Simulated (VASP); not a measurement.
# NiO2 (P6_3/mmc) in VASP: notebook

NiO2 is run at these levels: PBEsol; tasks: single point.

Everything below comes from runs of VASP 6.6.1. Logs are shortened: lines on timing, memory, paths and dates and some standing lists are left out, and cuts for length are marked.

## 1. The cell of the first run

It takes space group P6_3/mmc (No. 194, hexagonal). Conventional cell: a = 2.938 Å, b = 2.938 Å, c = 9.730 Å, α = 90.00°, β = 90.00°, γ = 120.00°. Ni (site symmetry -3m) has 6 O at 1.89 Å within 2.5 Å. Within 2.5 Å of O (site symmetry 3m) lie 3 Ni at 1.89 Å and 3 O at 2.38 Å.

## 2. Single point, PBEsol

INCAR reads:

```
ALGO     = Normal         # electronic algorithm
EDIFF    = 1E-6           # SCF threshold, eV
ENCUT    = 520            # plane-wave cutoff, eV
GGA      = PS             # functional
ISIF     = 2              # what is computed and relaxed
ISMEAR   = 0              # smearing method
LASPH    = T              # aspherical terms in the spheres
LCHARG   = F              # write CHGCAR
LREAL    = F              # projectors in reciprocal space
LWAVE    = F              # write WAVECAR
NBANDS   = 31             # bands
NELM     = 100            # most SCF steps
PREC     = Accurate       # precision mode
SIGMA    = 0.05           # smearing width, eV
```

KPOINTS reads:

```
k-points
0
Gamma
  12 12 4
```

POSCAR reads:

```
NiO2
1.0
    2.9382802205      0.0000000000      0.0000000000
   -1.4691401103      2.5446253144      0.0000000000
    0.0000000000      0.0000000000      9.7296534323
Ni O
2 4
Direct
    0.0000000000      0.0000000000      0.0000000000
    0.0000000000      0.0000000000      0.5000000000
    0.6666666667      0.3333333333      0.0860929541
    0.6666666667      0.3333333333      0.4139070459
    0.3333333333      0.6666666667      0.9139070459
    0.3333333333      0.6666666667      0.5860929541
```

Potentials or basis: VASP PAW PBE potentials, release 64 (Ni, O).

Command:

```
$ cat potpaw_PBE.64/Ni/POTCAR potpaw_PBE.64/O/POTCAR > POTCAR
$ mpirun -np 1 vasp_std > vasp.out
```

OUTCAR:

```text
EDIFF = 1E-6
   ENCUT = 520
   GGA = PS
   ISIF = 2
   ISMEAR = 0
   LASPH = T
   LREAL = F
   NELM = 100
   PREC = Accurate

 ion  position               nearest neighbor table
   1  0.000  0.000  0.000-   3 1.89   5 1.89   3 1.89   5 1.89   3 1.89   5 1.89
   2  0.000  0.000  0.500-   4 1.89   6 1.89   4 1.89   6 1.89   4 1.89   6 1.89
   3  0.667  0.333  0.086-   1 1.89   1 1.89   1 1.89
   4  0.667  0.333  0.414-   2 1.89   2 1.89   2 1.89
   5  0.333  0.667  0.914-   1 1.89   1 1.89   1 1.89
   6  0.333  0.667  0.586-   2 1.89   2 1.89   2 1.89

  LATTYP: Found a hexagonal cell.
 ALAT       =     2.9382802205
 C/A-ratio  =     3.3113429292

  Lattice vectors:

 A1 = (   2.9382802205,   0.0000000000,   0.0000000000)
 A2 = (  -1.4691401103,   2.5446253144,   0.0000000000)
 A3 = (   0.0000000000,   0.0000000000,   9.7296534323)

Analysis of symmetry for initial positions (statically):
=====================================================================
 Subroutine PRICEL returns:
 Original cell was already a primitive cell.

 Routine SETGRP: Setting up the symmetry group for a
 hexagonal supercell.

 Subroutine GETGRP returns: Found 24 space group operations
 (whereof 12 operations were pure point group operations)
 out of a pool of 24 trial point group operations.

The static configuration has the point symmetry D_3d.
 The point group associated with its full space group is D_6h.

Analysis of symmetry for dynamics (positions and initial velocities):
=====================================================================
 Subroutine PRICEL returns:
 Original cell was already a primitive cell.

 Routine SETGRP: Setting up the symmetry group for a
 hexagonal supercell.

 Subroutine GETGRP returns: Found 24 space group operations
 (whereof 12 operations were pure point group operations)
 out of a pool of 24 trial point group operations.

The dynamic configuration has the point symmetry D_3d.
 The point group associated with its full space group is D_6h.

 Subroutine INISYM returns: Found 24 space group operations
 (whereof 12 operations are pure point group operations),
 and found     1 'primitive' translations

----------------------------------------------------------------------------------------

                                     Primitive cell

  volume of cell :      72.7469

  direct lattice vectors                    reciprocal lattice vectors
     2.938280220  0.000000000  0.000000000     0.340335137  0.196492583  0.000000000
    -1.469140110  2.544625314  0.000000000     0.000000000  0.392985165  0.000000000
     0.000000000  0.000000000  9.729653432     0.000000000  0.000000000  0.102778584

  length of vectors
     2.938280220  2.938280221  9.729653432     0.392985165  0.392985165  0.102778584

  position of ions in fractional coordinates (direct lattice)
     0.000000000  0.000000000  0.000000000
     0.000000000  0.000000000  0.500000000
     0.666666667  0.333333333  0.086092954
     0.666666667  0.333333333  0.413907046
     0.333333333  0.666666667  0.913907046
     0.333333333  0.666666667  0.586092954

  ion indices of the primitive-cell ions
   primitive index   ion index
                 1           1
                 2           2
                 3           3
                 4           4
                 5           5
                 6           6

----------------------------------------------------------------------------------------

 KPOINTS: k-points

Automatic generation of k-mesh.
 Grid dimensions read from file:
 generate k-points for:   12   12    4

 Generating k-lattice:

  Cartesian coordinates                     Fractional coordinates (reciprocal lattice)
     0.028361261  0.016374382  0.000000000     0.083333333  0.000000000  0.000000000
     0.000000000  0.032748764  0.000000000     0.000000000  0.083333333  0.000000000
     0.000000000  0.000000000  0.025694646     0.000000000  0.000000000  0.250000000

  Length of vectors
     0.032748764  0.032748764  0.025694646

  Shift w.r.t. Gamma in fractional coordinates (k-lattice)
     0.000000000  0.000000000  0.000000000

 Subroutine IBZKPT returns following result:
 ===========================================

 Found     57 irreducible k-points:

 Following reciprocal coordinates:
            Coordinates               Weight
  0.000000  0.000000  0.000000      1.000000
  0.083333 -0.000000  0.000000      6.000000
  0.166667 -0.000000  0.000000      6.000000
  0.250000 -0.000000  0.000000      6.000000
  0.333333 -0.000000  0.000000      6.000000
  0.416667 -0.000000  0.000000      6.000000
[... 16 lines left out ...]
  0.250000 -0.000000  0.250000     12.000000
  0.333333 -0.000000  0.250000     12.000000
 [... further k-points ...]
   k-points           NKPTS =     57   k-points in BZ     NKDIM =     57   number of bands    NBANDS=     31
   number of dos      NEDOS =    301   number of ions     NIONS =      6
   total plane-waves  NPLWV =  41472
   dimension x,y,z NGX =    24 NGY =   24 NGZ =   72
   dimension x,y,z NGXF=    48 NGYF=   48 NGZF=  144
   ions per type =               2   4
   NGX,Y,Z   is equivalent  to a cutoff of  13.58, 13.58, 12.30 a.u.
   NGXF,Y,Z  is equivalent  to a cutoff of  27.16, 27.16, 24.60 a.u.
 SYSTEM =  unknown system
   PREC   = accura    normal or accurate (medium, high low for compatibility)
   ISTART =      0    job   : 0-new  1-cont  2-samecut
   ICHARG =      2    charge: 1-file 2-atom 10-const
   ISPIN  =      1    spin polarized calculation?
   LNONCOLLINEAR =      F non collinear calculations
   LSORBIT =      F    spin-orbit coupling
   LASPH  =      T    aspherical Exc in radial PAW
   ENCUT  =  520.0 eV  38.22 Ry    6.18 a.u.   5.46  5.46 18.09*2*pi/ulx,y,z
   NELM   =    100;   NELMIN=  2; NELMDL= -5     # of ELM steps
   EDIFF  = 0.1E-05   stopping-criterion for ELM
   LREAL  =      F    real-space projection
   EDIFFG = 0.1E-04   stopping-criterion for IOM
   NSW    =      0    number of steps for IOM
   IBRION =     -1    ionic relax: 0-MD 1-quasi-New 2-CG
   NFREE  =      0    steps in history (QN), initial steepest desc. (CG)
   ISIF   =      2    stress and relaxation
   ISYM   =      2    0-nonsym 1-usesym 2-fastsym
   POTIM  = 0.5000    time-step for ionic-motion
   TEBEG  =    0.0;   TEEND  =   0.0 temperature during run
   PSTRESS=    0.0 pullay stress
   NELECT =      44.0000    total number of electrons
   NUPDOWN=      -1.0000    fix difference up-down
   EMIN   =  10.00;   EMAX   =-10.00  energy-range for DOS
   EFERMI =   0.00;   METHOD = LEGACY
   ISMEAR =     0;   SIGMA  =   0.05  broadening in eV -4-tet -1-fermi 0-gaus
   EFERMI_NEDOS =   21; number of points for ismear=-14 and -15
   IALGO  =     38    algorithm
   IMIX   =      4    mixing-type and parameters
     AMIX     =   0.40;   BMIX     =  1.00
     AMIX_MAG =   1.60;   BMIX_MAG =  1.00
  volume/ion in A,a.u.               =      12.12        81.82
  Fermi-wavevector in a.u.,A,eV,Ry     =   1.384483  2.616293 26.079549  1.916793
  Thomas-Fermi vector in A             =   2.508983
   LORBIT       =      0    0 simple, 1 ext, 2 COOP (PROOUT), +10 PAW based schemes
   GGA     = PS    functional components
   LHFCALC =     F    Hartree Fock is set to
   AEXX    =    0.0000 exact exchange contribution
   IVDW    =     0    specifies the selected vdW correction
   LEPSILON=     F    determine dielectric tensor
   LRPA    =     F    only Hartree local field effects (RPA)
 non-spin polarized calculation
 Gauss-broadening in eV      SIGMA  =   0.05
  energy-cutoff  :      520.00
  volume of cell :       72.75
 maximum number of plane-waves:      2016
 NGX is ok and might be reduce to    24
   NGX = 11   NGY = 11   NGZ = 37

 number of electron      44.0000005 magnetization

 Free energy of the ion-electron system (eV)
  ---------------------------------------------------
  ext. energy  EPLUGINS =         0.00000000
  ---------------------------------------------------
  free energy    TOTEN  =       -37.07818857 eV

  energy without entropy =      -37.07818857  energy(sigma->0) =      -37.07818857

 E-fermi :   1.6438     XC(G=0):  -9.9510

 val. band max:        1.3855249793   @ k =   0.0833  -0.0000   0.0000
 cond. band min:       2.1006717055   @ k =   0.3333  -0.0000   0.0000
 fundamental gap:      0.7151467262
 Fermi energy:         1.6437936506

 k-point     1 :       0.0000    0.0000    0.0000
  band No.  band energies     occupation
      1     -18.1072      2.00000
      2     -18.0666      2.00000
      3     -15.3809      2.00000
      4     -15.3002      2.00000
      5      -4.4352      2.00000
      6      -4.4352      2.00000
[... 23 lines left out ...]
     30      11.9242      0.00000
     31      14.1305      0.00000

 k-point     2 :       0.0833   -0.0000    0.0000
  band No.  band energies     occupation
      1     -18.0260      2.00000
      2     -17.9856      2.00000
      3     -15.4029      2.00000
      4     -15.3248      2.00000
      5      -4.4554      2.00000
      6      -4.4250      2.00000
[... 23 lines left out ...]
     30      12.1764      0.00000
     31      14.3835      0.00000

 k-point     3 :       0.1667   -0.0000    0.0000
  band No.  band energies     occupation
      1     -17.7931      2.00000
      2     -17.7536      2.00000
      3     -15.4676      2.00000
      4     -15.3973      2.00000
      5      -4.4816      2.00000
      6      -4.4000      2.00000
[... 23 lines left out ...]
     30      12.8214      0.00000
     31      14.9504      0.00000

 k-point     4 :       0.2500   -0.0000    0.0000
  band No.  band energies     occupation
      1     -17.4425      2.00000
      2     -17.4038      2.00000
      3     -15.5742      2.00000
      4     -15.5138      2.00000
      5      -4.4858      2.00000
      6      -4.3584      2.00000
[... 23 lines left out ...]
     30      13.5960      0.00000
     31      14.9255      0.00000

 k-point     5 :       0.3333   -0.0000    0.0000
  band No.  band energies     occupation
      1     -17.0297      2.00000
      2     -16.9916      2.00000
      3     -15.7226      2.00000
      4     -15.6718      2.00000
      5      -4.6294      2.00000
      6      -4.5079      2.00000
[... 23 lines left out ...]
     30      14.1766      0.00000
     31      14.5182      0.00000
[... 542 lines left out ...]
     30      12.0421      0.00000
     31      14.4555      0.00000

 k-point    22 :       0.1667   -0.0000    0.2500
  band No.  band energies     occupation
      1     -17.7874      2.00000
      2     -17.7594      2.00000
      3     -15.4572      2.00000
      4     -15.4075      2.00000
      5      -4.4716      2.00000
      6      -4.4143      2.00000
[... 23 lines left out ...]
     30      12.6551      0.00000
     31      15.0029      0.00000

 k-point    23 :       0.2500   -0.0000    0.2500
  band No.  band energies     occupation
      1     -17.4370      2.00000
      2     -17.4096      2.00000
      3     -15.5653      2.00000
      4     -15.5225      2.00000
      5      -4.4694      2.00000
      6      -4.3798      2.00000
[... 23 lines left out ...]
     30      13.3842      0.00000
     31      15.1241      0.00000

 k-point    24 :       0.3333   -0.0000    0.2500
  band No.  band energies     occupation
      1     -17.0243      2.00000
      2     -16.9974      2.00000
      3     -15.7150      2.00000
      4     -15.6790      2.00000
      5      -4.6127      2.00000
      6      -4.5269      2.00000
[... 23 lines left out ...]
     30      13.9199      0.00000
     31      14.7768      0.00000

 [... further k-points ...]

------------------------ aborting loop because EDIFF is reached ----------------------------------------

  FORCE on cell =-STRESS in cart. coord.  units (eV):
  Direction    XX          YY          ZZ          XY          YZ          ZX
  --------------------------------------------------------------------------------------
  -------------------------------------------------------------------------------------
  Total       -6.3052541     -6.3052541      1.5745204      0.0000000      0.0000000      0.0000000
  in kB     -138.8669036   -138.8669036     34.6772334      0.0000000      0.0000000      0.0000000
  external PRESSURE =     -81.0188580 kB  Pullay stress =       0.0000000 kB

 VOLUME and BASIS-vectors are now :
 -----------------------------------------------------------------------------
  energy-cutoff  :      520.00
  volume of cell :       72.75
      direct lattice vectors                 reciprocal lattice vectors
     2.938280220  0.000000000  0.000000000     0.340335137  0.196492583  0.000000000
    -1.469140110  2.544625314  0.000000000     0.000000000  0.392985165  0.000000000
     0.000000000  0.000000000  9.729653432     0.000000000  0.000000000  0.102778584

 POSITION                                       TOTAL-FORCE (eV/Angst)
 -----------------------------------------------------------------------------------
      0.00000      0.00000      0.00000         0.000000      0.000000     -0.000000
      0.00000      0.00000      4.86483         0.000000      0.000000     -0.000000
      1.46914      0.84821      0.83765         0.000000     -0.000000      0.445890
      1.46914      0.84821      4.02717        -0.000000     -0.000000     -0.445890
     -0.00000      1.69642      8.89200        -0.000000      0.000000     -0.445890
     -0.00000      1.69642      5.70248        -0.000000      0.000000      0.445890
 -----------------------------------------------------------------------------------
    total drift:                               -0.000000      0.000000      0.000000

  FREE ENERGIE OF THE ION-ELECTRON SYSTEM (eV)
  ---------------------------------------------------
  free  energy   TOTEN  =       -37.0781885734 eV

  energy  without entropy=      -37.0781885734  energy(sigma->0) =      -37.07818857
```

Wall time 4.2 min (1 thread of Intel Xeon 8259CL, shared host); peak memory 0.25 GiB.

Results:

```yaml
Free_energy: -37.0782 eV
Pressure: -8.1 GPa
Largest_force: 0.446 eV/Å
Band_gap_on_the_k_mesh: 0.72 eV (least direct gap 0.98 eV)
```

Forces in eV/Å, atoms in the order of the input:
```
Ni   0.000  0.000  0.000
Ni   0.000  0.000  0.000
O    0.000  0.000  0.446
O    0.000  0.000 -0.446
O    0.000  0.000 -0.446
O    0.000  0.000  0.446
```

Stress tensor (GPa, compression positive):
```
-13.89   0.00   0.00
  0.00 -13.89   0.00
  0.00   0.00   3.47
```

Caveat: the stress differs along the axes, from -14 to 3 GPa; semilocal functionals underestimate gaps, and a narrow one can read as zero; the PAW data sets were made with another functional, which shifts forces and pressure a little; the run has no spin polarisation. A k mesh can miss the band edges.

(Continued in part 2 of 2.)
